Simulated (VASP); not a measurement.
# Ti3H in VASP: notebook

The runs below take Ti3H through single point, with PBE.

Program: VASP 6.6.1. These are calculated values, not measurements. Logs are shortened: lines on timing, memory, paths and dates and some standing lists are left out, and cuts for length are marked.

### 1 The cell of the first run

The cell holds a slab with vacuum, 8 atoms: a = 4.604 Å, b = 4.604 Å, c = 22.497 Å, α = 90.00°, β = 90.00°, γ = 120.00°.

### 2 Single point, PBE

Contents of INCAR:

```
PREC = Accurate
ENCUT = 520
EDIFF = 1E-6
ISMEAR = 0
SIGMA = 0.1
LREAL = False
LASPH = True
NELM = 60
ALGO = Normal
ISIF = 2
LWAVE = False
LCHARG = True
LDIPOL = True
IDIPOL = 3
DIPOL = 0.5 0.5 0.315
GGA = PE
LELF = True
LVHAR = True
LVACPOTAV = True
NBANDS = 47
```

Contents of KPOINTS:

```
regular mesh
0
Gamma
  6 6 1
```

Contents of POSCAR:

```
Ti3H
1.0
    4.6037402164      0.0000000000      0.0000000000
   -2.3018701082      3.9869559799      0.0000000000
    0.0000000000      0.0000000000     22.4968206792
Ti H
6 2
Direct
    0.6666666667      0.3333333333      0.1778029019
    0.3333333333      0.6666666667      0.2195747837
    0.0000000000      0.0000000000      0.2613466656
    0.6666666667      0.3333333333      0.2980472718
    0.3333333333      0.6666666667      0.3304570052
    0.0000000000      0.0000000000      0.3776898434
    0.2572625849      1.0000000000      0.4261411342
    0.7427374151      1.0000000000      0.4261411342
```

Potentials or basis: VASP PAW PBE potentials, release 64 (Ti_sv, H).

On the command line:

```console
$ cat potpaw_PBE.64/Ti_sv/POTCAR potpaw_PBE.64/H/POTCAR > POTCAR
$ mpirun -np 1 vasp_std > vasp.out
```

OUTCAR:

```text
PREC = Accurate
   ENCUT = 520
   EDIFF = 1E-6
   ISMEAR = 0
   LREAL = False
   LASPH = True
   NELM = 60
   ISIF = 2
   GGA = PE

 ion  position               nearest neighbor table
   1  0.667  0.333  0.178-   4 2.71   2 2.82   2 2.82   2 2.82
   2  0.333  0.667  0.220-   5 2.49   1 2.82   1 2.82   3 2.82   1 2.82   3 2.82   3 2.82
   3  0.000  0.000  0.261-   6 2.62   4 2.78   4 2.78   4 2.78   2 2.82   2 2.82   2 2.82
   4  0.667  0.333  0.298-   1 2.71   5 2.76   5 2.76   5 2.76   3 2.78   3 2.78   3 2.78
   5  0.333  0.667  0.330-   2 2.49   4 2.76   4 2.76   4 2.76   6 2.86   6 2.86   6 2.86
   6  0.000  0.000  0.378-   7 1.61   8 1.61   3 2.62   5 2.86   5 2.86   5 2.86
   7  0.257  0.000  0.426-   6 1.61
   8  0.743  0.000  0.426-   6 1.61

  LATTYP: Found a hexagonal cell.
 ALAT       =     4.6037402164
 C/A-ratio  =     4.8866399105

  Lattice vectors:

 A1 = (   4.6037402164,   0.0000000000,   0.0000000000)
 A2 = (  -2.3018701082,   3.9869559799,   0.0000000000)
 A3 = (   0.0000000000,   0.0000000000,  22.4968206792)

Analysis of symmetry for initial positions (statically):
=====================================================================
 Subroutine PRICEL returns:
 Original cell was already a primitive cell.

 Routine SETGRP: Setting up the symmetry group for a
 hexagonal supercell.

 Subroutine GETGRP returns: Found  2 space group operations
 (whereof  2 operations were pure point group operations)
 out of a pool of 24 trial point group operations.

The static configuration has the point symmetry C_1h.

Analysis of symmetry for dynamics (positions and initial velocities):
=====================================================================
 Subroutine PRICEL returns:
 Original cell was already a primitive cell.

 Routine SETGRP: Setting up the symmetry group for a
 hexagonal supercell.

 Subroutine GETGRP returns: Found  2 space group operations
 (whereof  2 operations were pure point group operations)
 out of a pool of 24 trial point group operations.

The dynamic configuration has the point symmetry C_1h.

 Subroutine INISYM returns: Found  2 space group operations
 (whereof  2 operations are pure point group operations),
 and found     1 'primitive' translations

----------------------------------------------------------------------------------------

                                     Primitive cell

  volume of cell :     412.9271

  direct lattice vectors                    reciprocal lattice vectors
     4.603740216  0.000000000  0.000000000     0.217214689  0.125408959  0.000000000
    -2.301870108  3.986955980  0.000000000     0.000000000  0.250817918  0.000000000
     0.000000000  0.000000000 22.496820679     0.000000000  0.000000000  0.044450725

  length of vectors
     4.603740216  4.603740216 22.496820679     0.250817918  0.250817918  0.044450725

  position of ions in fractional coordinates (direct lattice)
     0.666666667  0.333333333  0.177802902
     0.333333333  0.666666667  0.219574784
     0.000000000  0.000000000  0.261346666
     0.666666667  0.333333333  0.298047272
     0.333333333  0.666666667  0.330457005
     0.000000000  0.000000000  0.377689843
     0.257262585  0.000000000  0.426141134
     0.742737415  0.000000000  0.426141134

  ion indices of the primitive-cell ions
   primitive index   ion index
                 1           1
                 2           2
                 3           3
                 4           4
                 5           5
                 6           6
                 7           7
                 8           8

----------------------------------------------------------------------------------------

 KPOINTS: regular mesh

Automatic generation of k-mesh.
 Grid dimensions read from file:
 generate k-points for:    6    6    1

 Generating k-lattice:

  Cartesian coordinates                     Fractional coordinates (reciprocal lattice)
     0.036202448  0.020901493  0.000000000     0.166666667  0.000000000  0.000000000
     0.000000000  0.041802986  0.000000000     0.000000000  0.166666667  0.000000000
     0.000000000  0.000000000  0.044450725     0.000000000  0.000000000  1.000000000

  Length of vectors
     0.041802986  0.041802986  0.044450725

  Shift w.r.t. Gamma in fractional coordinates (k-lattice)
     0.000000000  0.000000000  0.000000000

 Subroutine IBZKPT returns following result:
 ===========================================

 Found     13 irreducible k-points:

 Following reciprocal coordinates:
            Coordinates               Weight
  0.000000  0.000000  0.000000      1.000000
  0.166667  0.000000  0.000000      4.000000
  0.000000  0.166667  0.000000      2.000000
  0.333333  0.000000  0.000000      4.000000
  0.000000  0.333333  0.000000      2.000000
  0.500000 -0.000000  0.000000      2.000000
  0.000000  0.500000  0.000000      1.000000
  0.166667  0.166667  0.000000      4.000000
 -0.333333  0.166667  0.000000      2.000000
  0.333333  0.166667  0.000000      4.000000
 -0.166667  0.500000  0.000000      4.000000
  0.500000  0.333333  0.000000      4.000000
  0.333333  0.333333  0.000000      2.000000
   k-points           NKPTS =     13   k-points in BZ     NKDIM =     13   number of bands    NBANDS=     47
   number of dos      NEDOS =    301   number of ions     NIONS =      8
   total plane-waves  NPLWV = 217728
   dimension x,y,z NGX =    36 NGY =   36 NGZ =  168
   dimension x,y,z NGXF=    72 NGYF=   72 NGZF=  336
   ions per type =               6   2
   NGX,Y,Z   is equivalent  to a cutoff of  13.00, 13.00, 12.41 a.u.
   NGXF,Y,Z  is equivalent  to a cutoff of  26.00, 26.00, 24.83 a.u.
 SYSTEM =  unknown system
   PREC   = accura    normal or accurate (medium, high low for compatibility)
   ISTART =      0    job   : 0-new  1-cont  2-samecut
   ICHARG =      2    charge: 1-file 2-atom 10-const
   ISPIN  =      1    spin polarized calculation?
   LNONCOLLINEAR =      F non collinear calculations
   LSORBIT =      F    spin-orbit coupling
   LASPH  =      T    aspherical Exc in radial PAW
   ENCUT  =  520.0 eV  38.22 Ry    6.18 a.u.   8.56  8.56 41.83*2*pi/ulx,y,z
   NELM   =     60;   NELMIN=  2; NELMDL= -5     # of ELM steps
   EDIFF  = 0.1E-05   stopping-criterion for ELM
   LREAL  =      F    real-space projection
   EDIFFG = 0.1E-04   stopping-criterion for IOM
   NSW    =      0    number of steps for IOM
   IBRION =     -1    ionic relax: 0-MD 1-quasi-New 2-CG
   NFREE  =      0    steps in history (QN), initial steepest desc. (CG)
   ISIF   =      2    stress and relaxation
   ISYM   =      2    0-nonsym 1-usesym 2-fastsym
   POTIM  = 0.5000    time-step for ionic-motion
   TEBEG  =    0.0;   TEEND  =   0.0 temperature during run
   PSTRESS=    0.0 pullay stress
   NELECT =      74.0000    total number of electrons
   NUPDOWN=      -1.0000    fix difference up-down
   EMIN   =  10.00;   EMAX   =-10.00  energy-range for DOS
   EFERMI =   0.00;   METHOD = LEGACY
   ISMEAR =     0;   SIGMA  =   0.10  broadening in eV -4-tet -1-fermi 0-gaus
   EFERMI_NEDOS =   21; number of points for ismear=-14 and -15
   IALGO  =     38    algorithm
   IMIX   =      4    mixing-type and parameters
     AMIX     =   0.40;   BMIX     =  1.00
     AMIX_MAG =   1.60;   BMIX_MAG =  1.00
  volume/ion in A,a.u.               =      51.62       348.32
  Fermi-wavevector in a.u.,A,eV,Ry     =   0.922984  1.744187 11.590801  0.851900
  Thomas-Fermi vector in A             =   2.048571
   LORBIT       =      0    0 simple, 1 ext, 2 COOP (PROOUT), +10 PAW based schemes
   GGA     = PE    functional components
   LHFCALC =     F    Hartree Fock is set to
   AEXX    =    0.0000 exact exchange contribution
   IVDW    =     0    specifies the selected vdW correction
   LEPSILON=     F    determine dielectric tensor
   LRPA    =     F    only Hartree local field effects (RPA)
 non-spin polarized calculation
 Gauss-broadening in eV      SIGMA  =   0.10
  energy-cutoff  :      520.00
  volume of cell :      412.93
 maximum number of plane-waves:     11163
 NGX is ok and might be reduce to    36

 dipolmoment           0.000000      0.000000     -0.158760 electrons x Angstroem

 number of electron      73.9999980 magnetization

 dipolmoment           0.000000      0.000000      0.221448 electrons x Angstroem

 Free energy of the ion-electron system (eV)
  ---------------------------------------------------
  ext. energy  EPLUGINS =         0.00000000
  ---------------------------------------------------
  free energy    TOTEN  =       -47.39592484 eV

  energy without entropy =      -47.31354233  energy(sigma->0) =      -47.35473358

 E-fermi :  -1.2256     XC(G=0):  -3.9587

 val. band max:       -1.2326109332   @ k =   0.1667   0.1667   0.0000
 cond. band min:      -1.1804685454   @ k =   0.3333   0.3333   0.0000
 fundamental gap:      0.0521423879
 Fermi energy:        -1.2255868223

 k-point     1 :       0.0000    0.0000    0.0000
  band No.  band energies     occupation
      1     -58.3127      2.00000
      2     -57.8725      2.00000
      3     -57.7150      2.00000
      4     -57.6071      2.00000
      5     -57.5841      2.00000
      6     -57.4962      2.00000
[... 39 lines left out ...]
     46       0.5704      0.00000
     47       0.5793      0.00000

 k-point     2 :       0.1667    0.0000    0.0000
  band No.  band energies     occupation
      1     -58.3121      2.00000
      2     -57.8703      2.00000
      3     -57.7064      2.00000
      4     -57.6092      2.00000
      5     -57.5895      2.00000
      6     -57.5003      2.00000
[... 39 lines left out ...]
     46       0.5294      0.00000
     47       0.5771      0.00000

 k-point     3 :       0.0000    0.1667    0.0000
  band No.  band energies     occupation
      1     -58.3121      2.00000
      2     -57.8703      2.00000
      3     -57.7064      2.00000
      4     -57.6092      2.00000
      5     -57.5895      2.00000
      6     -57.5003      2.00000
[... 489 lines left out ...]
     46       0.3902      0.00000
     47       0.5410      0.00000

 k-point    13 :       0.3333    0.3333    0.0000
  band No.  band energies     occupation
      1     -58.3101      2.00000
      2     -57.8634      2.00000
      3     -57.6365      2.00000
      4     -57.6353      2.00000
      5     -57.6295      2.00000
      6     -57.5140      2.00000
[... 39 lines left out ...]
     46       0.1923      0.00000
     47       0.4113      0.00000

------------------------ aborting loop because EDIFF is reached ----------------------------------------

  FORCE on cell =-STRESS in cart. coord.  units (eV):
  Direction    XX          YY          ZZ          XY          YZ          ZX
  --------------------------------------------------------------------------------------
  -------------------------------------------------------------------------------------
  Total        3.9899209     -2.8116300      2.0938820      0.0000000     -1.1784906      0.0000000
  in kB       15.4810877    -10.9092617      8.1243645      0.0000000     -4.5726011      0.0000000
  external PRESSURE =       4.2320635 kB  Pullay stress =       0.0000000 kB

 VOLUME and BASIS-vectors are now :
 -----------------------------------------------------------------------------
  energy-cutoff  :      520.00
  volume of cell :      412.93
      direct lattice vectors                 reciprocal lattice vectors
     4.603740216  0.000000000  0.000000000     0.217214689  0.125408959  0.000000000
    -2.301870108  3.986955980  0.000000000     0.000000000  0.250817918  0.000000000
     0.000000000  0.000000000 22.496820679     0.000000000  0.000000000  0.044450725

 POSITION                                       TOTAL-FORCE (eV/Angst)
 -----------------------------------------------------------------------------------
      2.30187      1.32899      4.00000        -0.000000     -0.063472      0.093250
     -0.00000      2.65797      4.93973        -0.000000      0.096589      0.511733
      0.00000      0.00000      5.87947        -0.000000     -0.071102     -1.115337
      2.30187      1.32899      6.70512        -0.000000      0.189733     -0.731533
     -0.00000      2.65797      7.43423        -0.000000      0.221020      1.065039
      0.00000      0.00000      8.49682        -0.000000      0.298468     -0.999593
      1.18437      0.00000      9.58682         1.736221     -0.335618      0.588220
      3.41937      0.00000      9.58682        -1.736221     -0.335618      0.588220
 -----------------------------------------------------------------------------------
    total drift:                                0.000000      0.000006      0.000723

  FREE ENERGIE OF THE ION-ELECTRON SYSTEM (eV)
  ---------------------------------------------------
  free  energy   TOTEN  =       -47.3959248398 eV

  energy  without entropy=      -47.3135423280  energy(sigma->0) =      -47.35473358

 vacuum level on the upper side and lower side of the slab         4.376         2.193
```

Wall time 19 min (1 thread of Intel Xeon 8259CL, shared host); peak memory 0.57 GiB.

What came out:

* Free energy: -47.3959 eV
* Largest force: 1.864 eV/Å
* Band gap on the k mesh: zero (bands 37 and 38 overlap by 0.27 eV)

Forces on the atoms (eV/Å):
```
Ti   0.000 -0.063  0.093
Ti   0.000  0.097  0.512
Ti   0.000 -0.071 -1.115
Ti   0.000  0.190 -0.732
Ti   0.000  0.221  1.065
Ti   0.000  0.298 -1.000
H    1.736 -0.336  0.588
H   -1.736 -0.336  0.588
```

Levels at points of the mesh, in eV from the Fermi level:
```csv
k point,band 33,band 34,band 35,band 36,band 37,band 38,band 39,band 40,band 41,band 42
"(0.00, 0.00, 0.00)",-0.62,-0.48,-0.46,-0.35,-0.18,-0.10,-0.05,0.13,0.40,0.58
"(0.50, 0.00, 0.00)",-0.66,-0.59,-0.38,-0.20,-0.14,-0.03,0.10,0.43,0.60,0.86
"(0.00, 0.50, 0.00)",-0.41,-0.37,-0.22,-0.19,-0.13,0.05,0.06,0.47,0.49,0.79
```

### 3 Single point, PBE

Contents of INCAR:

```
PREC     = Accurate       # precision mode
ENCUT    = 520            # plane-wave cutoff, eV
EDIFF    = 1E-6           # SCF threshold, eV
ISMEAR   = 0              # smearing method
SIGMA    = 0.1            # smearing width, eV
LREAL    = False          # projectors in reciprocal space
LASPH    = True           # aspherical terms in the spheres
NELM     = 80             # most SCF steps
ALGO     = Normal         # electronic algorithm
ISIF     = 2              # what is computed and relaxed
LWAVE    = False          # write WAVECAR
LCHARG   = True           # write CHGCAR
LDIPOL   = True         
IDIPOL   = 3            
DIPOL    = 0.5 0.5 0.322
GGA      = PE             # functional
LELF     = True           # ELF
LVHAR    = True         
LVACPOTAV= True         
NBANDS   = 47             # bands
```

KPOINTS is that of step 2.

POSCAR: that of step 2 with these lines changed.

```diff
@@ -14,3 +14,3 @@
     0.0000000000      0.0000000000      0.3776898434
-    0.2572625849      1.0000000000      0.4261411342
-    0.7427374151      1.0000000000      0.4261411342
+    0.2572625849      1.0000000000      0.4545895985
+    0.7427374151      1.0000000000      0.4545895985
```

Potentials or basis: VASP PAW PBE potentials, release 64 (Ti_sv, H).

On the command line:

```console
$ cat potpaw_PBE.64/Ti_sv/POTCAR potpaw_PBE.64/H/POTCAR > POTCAR
$ mpirun -np 1 vasp_std > vasp.out
```

Run time: 19 min. Hardware: 1 thread of Intel Xeon 8259CL, shared host; peak memory 0.57 GiB.

The run converged. Its results:

```
Free energy            : -46.6905 eV
Largest force          : 2.179 eV/Å
Band gap on the k mesh : zero (bands 37 and 38 overlap by 0.23 eV)
```

Forces on the atoms (eV/Å):
```
Ti   0.000 -0.047  0.049
Ti   0.000  0.046  0.441
Ti   0.000 -0.033 -0.808
Ti   0.000  0.137 -0.519
Ti   0.000  0.069  0.618
Ti   0.000  0.219  2.168
H   -0.598 -0.195 -0.975
H    0.598 -0.195 -0.975
```

Levels at points of the mesh, in eV from the Fermi level:
| k point | band 34 | band 35 | band 36 | band 37 | band 38 | band 39 | band 40 | band 41 |
| --- | --- | --- | --- | --- | --- | --- | --- | --- |
| (0.00, 0.00, 0.00) | -0.49 | -0.45 | -0.18 | -0.13 | -0.10 | 0.02 | 0.10 | 0.35 |
| (0.50, 0.00, 0.00) | -0.63 | -0.40 | -0.23 | -0.16 | -0.06 | 0.03 | 0.41 | 0.44 |
| (0.00, 0.50, 0.00) | -0.41 | -0.25 | -0.21 | -0.11 | 0.02 | 0.27 | 0.30 | 0.44 |

The gap in the log of VASP goes by the Fermi energy; the results here count the filled bands.